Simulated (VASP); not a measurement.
Runs of VASP 6.6.1 on B2AsN. It takes space group R3m (No. 160, trigonal). The conventional cell has a = 3.020 Å, b = 3.020 Å, c = 14.854 Å, α = 90.00°, β = 90.00°, γ = 120.00°. N (site symmetry 3m) has 4 B at 1.57 to 1.81 Å within 2.1 Å. As (site symmetry 3m) has 4 B at 1.94 to 2.05 Å within 2.6 Å. Within 2.4 Å of B (site symmetry 3m) lie 3 N at 1.81 Å and 1 As at 2.05 Å. Within 2.1 Å of B (site symmetry 3m) lie 1 N at 1.57 Å and 3 As at 1.94 Å. 

```tsv
k mesh	smearing	gap on the mesh (eV)	pressure (GPa)	largest force (eV/Å)
2 × 2 × 2	fermi-dirac 0.02 eV	0.11	9.2	0.40
6 × 6 × 6	methfessel-paxton 0.001 eV	(a)	0.9	0.04
6 × 6 × 6	methfessel-paxton 0.05 eV	(b)	0.8	0.04
6 × 6 × 6	gaussian 0.05 eV	0.02	0.8	0.05
6 × 6 × 6, shifted	fermi-dirac 0.02 eV	0.15	0.8	0.04
```

Alike in all rows: task single point; level r2SCAN; potentials or basis VASP PAW PBE potentials, release 64 (N, As, B); no spin polarisation; cell as given; cutoff (eV) 660.

Estimate the missing entries.

(a) none; (b) 0.01.

Caveats: some runs use coarse meshes; semilocal functionals underestimate gaps, and a narrow one can read as zero; the PAW data sets were made with another functional, which shifts forces and pressure a little; a shifted mesh leaves out Γ, where band edges can lie (at least some runs).

A k mesh can miss the band edges, and the runs leave out spin-orbit coupling on As.

Run times: 5 timed runs behind this (r2SCAN single point; inputs of 4 atoms) needed 86 s to 7.1 min of wall time each (median 4.4 min), on one MPI rank of Intel Xeon (Emerald Rapids) or Intel Xeon 8481C. Launch command: `mpirun -np 1 vasp_std > vasp.out`. The hosts were shared with other jobs, which can slow a run.
